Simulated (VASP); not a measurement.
# ZrSi7O16 (a cell with a defect) in VASP: single point with PBEsol

Aim: the single point of ZrSi7O16 (a cell with a defect) with PBEsol.

Program: VASP 6.6.1. These are calculated values, not measurements. Logs are shortened: lines on timing, memory, paths and dates and some standing lists are left out, and cuts for length are marked.

### Step 1. The cell of the first run

The cell holds a defect, 24 atoms: a = 7.045 Å, b = 7.045 Å, c = 7.335 Å, α = 90.00°, β = 90.00°, γ = 90.00°.

### Step 2. Single point, PBEsol

INCAR

```
ALGO = Normal
EDIFF = 1E-7
ENCUT = 520
GGA = PS
ISIF = 2
ISMEAR = 0
LASPH = T
LCHARG = T
LELF = T
LREAL = Auto
LVHAR = T
LWAVE = F
NBANDS = 86
NELM = 80
PREC = Accurate
SIGMA = 0.02
```

KPOINTS

```
Automatic mesh
0
Gamma
  2 2 2
  0.5 0.5 0.5
```

POSCAR

```
ZrSi7O16
1.0
    4.9817497440      4.9817497440      0.0000000000
    4.9817497440     -4.9817497440      0.0000000000
    0.0000000000      0.0000000000     -7.3354252818
Zr Si O
1 7 16
Direct
    0.5000000000      0.0000000000      0.5000000000
    0.5000000000      0.5000000000      0.0265781009
    0.0000000000      0.5000000000      0.5000000000
    0.0000000000      0.0000000000     -0.0265781009
    0.2299066480      0.2419978365      0.2358055199
    0.2580021635      0.7299066480      0.7641944801
    0.7700933520      0.7580021635      0.2358055199
    0.7419978365      0.2700933520      0.7641944801
    0.1607430259      0.4097054113      0.3701505224
    0.1811312081      0.9272246956      0.8549738565
    0.7209128748      0.9474144663      0.3504314936
    0.6854316096      0.4323516612      0.9114189221
    0.4272246956      0.3188687919      0.1450261435
    0.4474144663      0.7790871252      0.6495685064
    0.9323516612      0.8145683904      0.0885810779
    0.9097054113      0.3392569741      0.6298494776
    0.0676483388      0.1854316096      0.0885810779
    0.0902945887      0.6607430259      0.6298494776
    0.5727753044      0.6811312081      0.1450261435
    0.5525855337      0.2209128748      0.6495685064
    0.2790871252      0.0525855337      0.3504314936
    0.3145683904      0.5676483388      0.9114189221
    0.8392569741      0.5902945887      0.3701505224
    0.8188687919      0.0727753044      0.8549738565
```

Potentials or basis: VASP PAW PBE potentials, release 64 (Zr_sv, Si, O).

Run with:

```bash
$ cat potpaw_PBE.64/Zr_sv/POTCAR potpaw_PBE.64/Si/POTCAR potpaw_PBE.64/O/POTCAR > POTCAR
$ mpirun -np 1 vasp_std > vasp.out
```

OUTCAR:

```text
EDIFF = 1E-7
   ENCUT = 520
   GGA = PS
   ISIF = 2
   ISMEAR = 0
   LASPH = T
   LREAL = Auto
   NELM = 80
   PREC = Accurate

 ion  position               nearest neighbor table
   1  0.500  0.000  0.500-  11 1.94  14 1.94  20 1.94  21 1.94   5 3.21   6 3.21   7 3.21   8 3.21

   2  0.500  0.500  0.027-  13 1.63  19 1.63  12 1.63  22 1.63   6 3.04   8 3.04   7 3.05   5 3.05

   3  0.000  0.500  0.500-   9 1.61  16 1.61  18 1.61  23 1.61   5 3.11   6 3.11   7 3.11   8 3.11

   4  0.000  0.000  0.973-  10 1.63  24 1.63  17 1.63  15 1.63   5 3.04   7 3.04   6 3.05   8 3.05

   5  0.230  0.242  0.236-   9 1.61  21 1.61  17 1.62  13 1.63   4 3.04   2 3.05   3 3.11   1 3.21

   6  0.258  0.730  0.764-  18 1.61  14 1.61  22 1.62  10 1.63   2 3.04   4 3.05   3 3.11   1 3.21

   7  0.770  0.758  0.236-  23 1.61  11 1.61  15 1.62  19 1.63   4 3.04   2 3.05   3 3.11   1 3.21

   8  0.742  0.270  0.764-  16 1.61  20 1.61  12 1.62  24 1.63   2 3.04   4 3.05   3 3.11   1 3.21

   9  0.161  0.410  0.370-   3 1.61   5 1.61
  10  0.181  0.927  0.855-   4 1.63   6 1.63
  11  0.721  0.947  0.350-   7 1.61   1 1.94
  12  0.685  0.432  0.911-   8 1.62   2 1.63
  13  0.427  0.319  0.145-   2 1.63   5 1.63
  14  0.447  0.779  0.650-   6 1.61   1 1.94
[... 8 lines left out ...]
  23  0.839  0.590  0.370-   3 1.61   7 1.61
  24  0.819  0.073  0.855-   4 1.63   8 1.63

  LATTYP: Found a simple tetragonal cell.
 ALAT       =     7.0452580523
 C/A-ratio  =     1.0411861748

  Lattice vectors:

 A1 = (   4.9817497440,   4.9817497440,   0.0000000000)
 A2 = (   4.9817497440,  -4.9817497440,   0.0000000000)
 A3 = (   0.0000000000,   0.0000000000,  -7.3354252818)

Analysis of symmetry for initial positions (statically):
=====================================================================
 Subroutine PRICEL returns:
 Original cell was already a primitive cell.

 Routine SETGRP: Setting up the symmetry group for a
 simple tetragonal supercell.

 Subroutine GETGRP returns: Found  4 space group operations
 (whereof  2 operations were pure point group operations)
 out of a pool of 16 trial point group operations.

The static configuration has the point symmetry C_2 .
 The point group associated with its full space group is S_4 .

Analysis of symmetry for dynamics (positions and initial velocities):
=====================================================================
 Subroutine PRICEL returns:
 Original cell was already a primitive cell.

 Routine SETGRP: Setting up the symmetry group for a
 simple tetragonal supercell.

 Subroutine GETGRP returns: Found  4 space group operations
 (whereof  2 operations were pure point group operations)
 out of a pool of 16 trial point group operations.

The dynamic configuration has the point symmetry C_2 .
 The point group associated with its full space group is S_4 .

 Subroutine INISYM returns: Found  4 space group operations
 (whereof  2 operations are pure point group operations),
 and found     1 'primitive' translations

----------------------------------------------------------------------------------------

                                     Primitive cell

  volume of cell :     364.0987

  direct lattice vectors                    reciprocal lattice vectors
     4.981749744  4.981749744  0.000000000     0.100366342  0.100366342  0.000000000
     4.981749744 -4.981749744  0.000000000     0.100366342 -0.100366342  0.000000000
     0.000000000  0.000000000 -7.335425282     0.000000000  0.000000000 -0.136324748

  length of vectors
     7.045258052  7.045258052  7.335425282     0.141939442  0.141939442  0.136324748

  position of ions in fractional coordinates (direct lattice)
     0.500000000  0.000000000  0.500000000
     0.500000000  0.500000000  0.026578101
     0.000000000  0.500000000  0.500000000
     0.000000000  0.000000000  0.973421899
     0.229906648  0.241997836  0.235805520
     0.258002164  0.729906648  0.764194480
[... 16 lines left out ...]
     0.839256974  0.590294589  0.370150522
     0.818868792  0.072775304  0.854973857

  ion indices of the primitive-cell ions
   primitive index   ion index
                 1           1
                 2           2
                 3           3
                 4           4
                 5           5
                 6           6
[... 16 lines left out ...]
                23          23
                24          24

----------------------------------------------------------------------------------------

 KPOINTS: Automatic mesh

Automatic generation of k-mesh.
 Grid dimensions read from file:
 generate k-points for:    2    2    2

 Generating k-lattice:

  Cartesian coordinates                     Fractional coordinates (reciprocal lattice)
     0.050183171  0.050183171  0.000000000     0.500000000  0.000000000  0.000000000
     0.050183171 -0.050183171  0.000000000     0.000000000  0.500000000  0.000000000
     0.000000000  0.000000000 -0.068162374     0.000000000  0.000000000  0.500000000

  Length of vectors
     0.070969721  0.070969721  0.068162374

  Shift w.r.t. Gamma in fractional coordinates (k-lattice)
     0.500000000  0.500000000  0.500000000

 Subroutine IBZKPT returns following result:
 ===========================================

 Found      1 irreducible k-points:

 Following reciprocal coordinates:
            Coordinates               Weight
  0.250000  0.250000  0.250000      8.000000
   k-points           NKPTS =      1   k-points in BZ     NKDIM =      1   number of bands    NBANDS=     86
   number of dos      NEDOS =    301   number of ions     NIONS =     24
   total plane-waves  NPLWV = 163296
   dimension x,y,z NGX =    54 NGY =   54 NGZ =   56
   dimension x,y,z NGXF=   108 NGYF=  108 NGZF=  112
   ions per type =               1   7  16
   NGX,Y,Z   is equivalent  to a cutoff of  12.74, 12.74, 12.69 a.u.
   NGXF,Y,Z  is equivalent  to a cutoff of  25.48, 25.48, 25.38 a.u.
 SYSTEM =  unknown system
   PREC   = accura    normal or accurate (medium, high low for compatibility)
   ISTART =      0    job   : 0-new  1-cont  2-samecut
   ICHARG =      2    charge: 1-file 2-atom 10-const
   ISPIN  =      1    spin polarized calculation?
   LNONCOLLINEAR =      F non collinear calculations
   LSORBIT =      F    spin-orbit coupling
   LASPH  =      T    aspherical Exc in radial PAW
   ENCUT  =  520.0 eV  38.22 Ry    6.18 a.u.  13.10 13.10 13.64*2*pi/ulx,y,z
   NELM   =     80;   NELMIN=  2; NELMDL= -5     # of ELM steps
   EDIFF  = 0.1E-06   stopping-criterion for ELM
   LREAL  =      T    real-space projection
   EDIFFG = 0.1E-05   stopping-criterion for IOM
   NSW    =      0    number of steps for IOM
   IBRION =     -1    ionic relax: 0-MD 1-quasi-New 2-CG
   NFREE  =      0    steps in history (QN), initial steepest desc. (CG)
   ISIF   =      2    stress and relaxation
   ISYM   =      2    0-nonsym 1-usesym 2-fastsym
   POTIM  = 0.5000    time-step for ionic-motion
   TEBEG  =    0.0;   TEEND  =   0.0 temperature during run
   PSTRESS=    0.0 pullay stress
   NELECT =     136.0000    total number of electrons
   NUPDOWN=      -1.0000    fix difference up-down
   EMIN   =  10.00;   EMAX   =-10.00  energy-range for DOS
   EFERMI =   0.00;   METHOD = LEGACY
   ISMEAR =     0;   SIGMA  =   0.02  broadening in eV -4-tet -1-fermi 0-gaus
   EFERMI_NEDOS =   21; number of points for ismear=-14 and -15
   IALGO  =     38    algorithm
   IMIX   =      4    mixing-type and parameters
     AMIX     =   0.40;   BMIX     =  1.00
     AMIX_MAG =   1.60;   BMIX_MAG =  1.00
  volume/ion in A,a.u.               =      15.17       102.38
  Fermi-wavevector in a.u.,A,eV,Ry     =   1.179003  2.227992 18.912740  1.390047
  Thomas-Fermi vector in A             =   2.315321
   LORBIT       =      0    0 simple, 1 ext, 2 COOP (PROOUT), +10 PAW based schemes
   GGA     = PS    functional components
   LHFCALC =     F    Hartree Fock is set to
   AEXX    =    0.0000 exact exchange contribution
   IVDW    =     0    specifies the selected vdW correction
   LEPSILON=     F    determine dielectric tensor
   LRPA    =     F    only Hartree local field effects (RPA)
 non-spin polarized calculation
 Gauss-broadening in eV      SIGMA  =   0.02
  energy-cutoff  :      520.00
  volume of cell :      364.10
 maximum number of plane-waves:      9804
 NGX is ok and might be reduce to    54
   NGX = 27   NGY = 27   NGZ = 27

 number of electron     135.9999998 magnetization

 Free energy of the ion-electron system (eV)
  ---------------------------------------------------
  ext. energy  EPLUGINS =         0.00000000
  ---------------------------------------------------
  free energy    TOTEN  =      -201.09440342 eV

  energy without entropy =     -201.09440342  energy(sigma->0) =     -201.09440342

 E-fermi :  -0.1938     XC(G=0):  -8.4757

 val. band max:       -0.3003906794   @ k =   0.2500   0.2500   0.2500
 cond. band min:       5.8719605670   @ k =   0.2500   0.2500   0.2500
 fundamental gap:      6.1723512464
 Fermi energy:        -0.1938093924

 k-point     1 :       0.2500    0.2500    0.2500
  band No.  band energies     occupation
      1     -46.5643      2.00000
      2     -25.0908      2.00000
      3     -25.0908      2.00000
      4     -25.0434      2.00000
      5     -19.0987      2.00000
      6     -18.7683      2.00000
[... 72 lines left out ...]
     79       9.0344      0.00000
     80       9.1890      0.00000
 [bands above 80 left out]

------------------------ aborting loop because EDIFF is reached ----------------------------------------

  FORCE on cell =-STRESS in cart. coord.  units (eV):
  Direction    XX          YY          ZZ          XY          YZ          ZX
  --------------------------------------------------------------------------------------
  -------------------------------------------------------------------------------------
  Total        4.3034118      4.3034118      6.6372150     -0.0000002      0.0000000      0.0000000
  in kB       18.9367036     18.9367036     29.2063549     -0.0000010      0.0000000      0.0000000
  external PRESSURE =      22.3599207 kB  Pullay stress =       0.0000000 kB

 VOLUME and BASIS-vectors are now :
 -----------------------------------------------------------------------------
  energy-cutoff  :      520.00
  volume of cell :      364.10
      direct lattice vectors                 reciprocal lattice vectors
     4.981749744  4.981749744  0.000000000     0.100366342  0.100366342  0.000000000
     4.981749744 -4.981749744  0.000000000     0.100366342 -0.100366342  0.000000000
     0.000000000  0.000000000 -7.335425282     0.000000000  0.000000000 -0.136324748

 POSITION                                       TOTAL-FORCE (eV/Angst)
 -----------------------------------------------------------------------------------
      2.49087      2.49087     -3.66771        -0.000000      0.000000      0.000000
      4.98175      0.00000     -0.19496        -0.000000      0.000000     -0.003064
      2.49087     -2.49087     -3.66771        -0.000000      0.000000      0.000000
      0.00000      0.00000     -7.14046        -0.000000      0.000000      0.003064
      2.35091     -0.06024     -1.72973         0.027437     -0.019857      0.036718
      4.92151     -2.35091     -5.60569        -0.019857     -0.027437     -0.036718
[... 16 lines left out ...]
      7.12167      1.24027     -2.71521        -0.015313      0.006319     -0.016754
      4.44195      3.71685     -6.27160        -0.018772     -0.002205      0.023955
 -----------------------------------------------------------------------------------
    total drift:                               -0.000000      0.000000     -0.000000

  FREE ENERGIE OF THE ION-ELECTRON SYSTEM (eV)
  ---------------------------------------------------
  free  energy   TOTEN  =      -201.0944034229 eV

  energy  without entropy=     -201.0944034229  energy(sigma->0) =     -201.09440342
```

Run time: 84 s. Hardware: 1 thread of Intel Xeon Platinum 8488C (Sapphire Rapids), shared host; peak memory 0.38 GiB.

Results:

```
Free energy   : -201.0944 eV
Pressure      : 2.2 GPa
Largest force : 0.091 eV/Å
```

Forces on the atoms (eV/Å):
```
Zr   0.000  0.000  0.000
Si   0.000  0.000 -0.003
Si   0.000  0.000  0.000
Si   0.000  0.000  0.003
Si   0.027 -0.020  0.037
Si  -0.020 -0.027 -0.037
Si  -0.027  0.020  0.037
Si   0.020  0.027 -0.037
O    0.015 -0.006 -0.017
O    0.019  0.002  0.024
O    0.076 -0.025 -0.042
O    0.032  0.009 -0.001
O   -0.002  0.019 -0.024
O    0.025  0.076  0.042
O   -0.009  0.032  0.001
O    0.006  0.015  0.017
O    0.009 -0.032  0.001
O   -0.006 -0.015  0.017
O    0.002 -0.019 -0.024
O   -0.025 -0.076  0.042
O   -0.076  0.025 -0.042
O   -0.032 -0.009 -0.001
O   -0.015  0.006 -0.017
O   -0.019 -0.002  0.024
```

Caveat: the PAW data sets were made with another functional, which shifts forces and pressure a little.
